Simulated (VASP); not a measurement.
WSe2, 3 atoms in the cell. The cell holds a slab with vacuum, 3 atoms: a = 3.318 Å, b = 3.318 Å, c = 16.658 Å, α = 90.00°, β = 90.00°, γ = 120.00°.  This cell differs from its parent crystal: all Se atoms moved +0.100 Å, as atom 2 along Cartesian [1 1 0].

```yaml
Program: VASP 6.6.1
Task: single point
Functional: r2SCAN
Potentials_or_basis: VASP PAW PBE potentials, release 64 (W_sv, Se)
Cutoff: 520 eV
k_mesh: 12 × 12 × 2
Occupations: gaussian, width 0.05 eV
Spin: no spin polarisation
Dipole_correction: no
Further_INCAR_settings: ALGO = Normal; EDIFF = 1e-06; NBANDS = 20
```

Potentials or basis: VASP PAW PBE potentials, release 64 (W_sv, Se).

Launch:

```console
$ cat potpaw_PBE.64/W_sv/POTCAR potpaw_PBE.64/Se/POTCAR > POTCAR
$ cp INCAR.step1 INCAR
$ mpirun -np 1 vasp_std > vasp.out
$ cp INCAR.step2 INCAR
$ mpirun -np 1 vasp_std > vasp.out
```

Hardware: 1 thread of Intel Xeon 8259CL (shared host).

Task: Estimate the wall time of this run.

Result: It took 67 min on 1 thread of Intel Xeon 8259CL (shared host), peak memory 0.67 GiB. Counts: k points 148.
